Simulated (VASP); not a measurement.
# ZnS in VASP: notebook, part 2 of 2

VASP 6.6.1. Earlier steps stand in the parts before.

## Step 3: Single point, PBE+D3(BJ)

This run uses another cell than the first one.

The input, INCAR:

```
SYSTEM = ZnS
PREC = Accurate ; ENCUT = 400
EDIFF = 1E-6 ; ISMEAR = 0
SIGMA = 0.05 ; LREAL = .False.
LASPH = .True. ; NELM = 120
ALGO = Normal ; ISIF = 2
LWAVE = .False. ; LCHARG = .False.
LDIPOL = .True. ; IDIPOL = 3
DIPOL = 0.5 0.5 0.427 ; GGA = PE
IVDW = 12 ; NBANDS = 126
GGA_COMPAT = .False. ; NELMDL = -8
```

The input, KPOINTS:

```
Automatic mesh
0
Gamma
  3 3 1
  0 0 0
```

The input, POSCAR:

```
ZnS
1.0
    7.6016913818      0.0000000000      0.0000000000
   -3.8008456909      6.5832578483      0.0000000000
    0.0000000000      0.0000000000     26.7928994003
S Zn
12 12
Direct
    0.5000000000      0.0000000000      0.2985865726
    0.5000000000      0.5000000000      0.2985865726
    0.0000000000      0.0000000000      0.2985865726
    0.0000000000      0.5000000000      0.2985865726
    0.6666666667      0.8333333333      0.4144149293
    0.6666666667      0.3333333333      0.4144149293
    0.1666666667      0.8333333333      0.4144149293
    0.1666666667      0.3333333333      0.4144149293
    0.8644090183      0.6855076880      0.5318792545
    0.8760302443      0.1904947981      0.5822203009
    0.3674880250      0.6979303347      0.5312786492
    0.3681617941      0.1744900267      0.5317198732
    0.1666666667      0.8333333333      0.3275436617
    0.1666666667      0.3333333333      0.3275436617
    0.6666666667      0.8333333333      0.3275436617
    0.6666666667      0.3333333333      0.3275436617
    0.3318034801      0.6671313815      0.4393106623
    0.3315606710      0.1647115238      0.4392177170
    0.8364909062      0.6686085579      0.4379942089
    0.8328305341      0.1660777980      0.4392947168
    0.5203906638      0.5127798651      0.5382869698
    0.6120744218      0.0581622994      0.5215889543
    0.0299421192      0.5064333284      0.5487634797
    0.0289921501      0.0322636798      0.5464521917
```

Potentials or basis: VASP PAW PBE potentials, release 64 (S, Zn).

Command:

```sh
cat potpaw_PBE.64/S/POTCAR potpaw_PBE.64/Zn/POTCAR > POTCAR
mpirun -np 1 vasp_std > vasp.out
```

OUTCAR:

```text
SYSTEM = ZnS
   PREC = Accurate
   ENCUT = 400
   EDIFF = 1E-6
   ISMEAR = 0
   LREAL = .False.
   LASPH = .True.
   NELM = 120
   ISIF = 2
   GGA = PE
   IVDW = 12
   NELMDL = -8
 IVDW          = 12

 ion  position               nearest neighbor table
   1  0.500  0.000  0.299-  16 2.33  13 2.33  15 2.33
   2  0.500  0.500  0.299-  15 2.33  14 2.33  16 2.33
   3  0.000  0.000  0.299-  14 2.33  15 2.33  13 2.33
   4  0.000  0.500  0.299-  13 2.33  16 2.33  14 2.33
   5  0.667  0.833  0.414-  20 2.29  19 2.29  17 2.30  15 2.33
   6  0.667  0.333  0.414-  20 2.29  19 2.30  18 2.30  16 2.33
   7  0.167  0.833  0.414-  19 2.26  18 2.28  17 2.28  13 2.33
   8  0.167  0.333  0.414-  18 2.29  17 2.30  20 2.30  14 2.33
   9  0.864  0.686  0.532-  21 2.27  23 2.31  24 2.32  19 2.52
  10  0.876  0.190  0.582-  24 2.26  23 2.27  22 2.38
  11  0.367  0.698  0.531-  21 2.24  23 2.28  22 2.44  17 2.48
  12  0.368  0.174  0.532-  21 2.24  24 2.28  22 2.44  18 2.49
  13  0.167  0.833  0.328-   4 2.33   1 2.33   3 2.33   7 2.33
[... 232 lines left out ...]
      1     -17.1389      2.00000
      2     -16.5033      2.00000
      3     -16.4185      2.00000
      4     -16.4024      2.00000
      5     -16.1864      2.00000
      6     -15.7959      2.00000
[... 604 lines left out ...]
    119       1.3865      0.00000
    120       1.4800      0.00000
 [bands above 120 left out]

------------------------ aborting loop because EDIFF is reached ----------------------------------------

 vacuum level on the upper side and lower side of the slab       (xc-potential included)        -1.764         1.520

 Edisp (eV)   -5.90631

 E8    (eV) :    -2.4108

  FORCE on cell =-STRESS in cart. coord.  units (eV):
  Direction    XX          YY          ZZ          XY          YZ          ZX
  --------------------------------------------------------------------------------------
  -------------------------------------------------------------------------------------
  Total      -4.22959    -4.57923     4.62822     0.18105    -0.11743    -0.28071
  in kB      -5.05403    -5.47182     5.53037     0.21634    -0.14032    -0.33543
  external pressure =       -1.67 kB  Pullay stress =        0.00 kB

 VOLUME and BASIS-vectors are now :
 -----------------------------------------------------------------------------
  energy-cutoff  :      400.00
  volume of cell :     1340.82
      direct lattice vectors                 reciprocal lattice vectors
     7.601691382  0.000000000  0.000000000     0.131549671  0.075950238  0.000000000
    -3.800845691  6.583257848  0.000000000     0.000000000  0.151900476  0.000000000
     0.000000000  0.000000000 26.792899400     0.000000000  0.000000000  0.037323322

 POSITION                                       TOTAL-FORCE (eV/Angst)
 -----------------------------------------------------------------------------------
      3.80085      0.00000      8.00000         0.027596      0.016293      0.394138
      1.90042      3.29163      8.00000         0.000403     -0.000140      0.512705
      0.00000      0.00000      8.00000        -0.008662      0.000127      0.385294
     -1.90042      3.29163      8.00000        -0.003684     -0.005170      0.388259
      1.90042      5.48605     11.10338         0.052128     -0.065466      0.565295
      3.80085      2.19442     11.10338        -0.002407      0.087496      0.598926
[... 16 lines left out ...]
     -1.69726      3.33398     14.70296        -0.001996     -0.046981     -0.054022
      0.09776      0.21240     14.64104        -0.006868     -0.006852     -0.006987
 -----------------------------------------------------------------------------------
    total drift:                               -0.000183     -0.002101     -0.010104

  FREE ENERGIE OF THE ION-ELECTRON SYSTEM (eV)
  ---------------------------------------------------
  free  energy   TOTEN  =       -81.6178839074 eV

  energy  without entropy=      -81.5943133987  energy(sigma->0) =      -81.60609865

 vacuum level on the upper side and lower side of the slab         1.140         4.501
```

It took 65 min on 1 thread of Intel Xeon 8259CL, shared host; peak memory 1.1 GiB.

What came out:

| Quantity | Value |
| --- | --- |
| Free energy | -81.6179 eV |
| Largest force | 1.147 eV/Å |
| Band gap on the k mesh | zero (bands 108 and 109 overlap by 0.27 eV) |
| Dispersion energy per atom | -0.246 eV |

Forces on the atoms (eV/Å):
```
S    0.028  0.016  0.394
S    0.000  0.000  0.513
S   -0.009  0.000  0.385
S   -0.004 -0.005  0.388
S    0.052 -0.065  0.565
S   -0.002  0.087  0.599
S    0.114  0.071  0.608
S   -0.197 -0.099  0.937
S    0.024  0.002  0.073
S   -0.080  0.011  0.055
S   -0.011  0.042  0.045
S    0.026 -0.014 -0.001
Zn  -0.004 -0.002 -1.072
Zn  -0.089 -0.052 -1.143
Zn   0.012  0.116 -1.125
Zn   0.107 -0.048 -1.124
Zn   0.003 -0.018  0.003
Zn   0.014  0.022  0.025
Zn  -0.003 -0.033 -0.005
Zn  -0.003  0.021  0.008
Zn   0.018 -0.010 -0.062
Zn   0.011  0.010 -0.004
Zn  -0.002 -0.047 -0.054
Zn  -0.007 -0.007 -0.007
```

Levels at points of the mesh, in eV from the Fermi level:
```tsv
k point	band 104	band 105	band 106	band 107	band 108	band 109	band 110	band 111	band 112	band 113
(0.00, 0.00, 0.00)	-0.63	-0.51	-0.50	-0.08	0.28	0.29	0.83	1.42	1.53	1.67
```
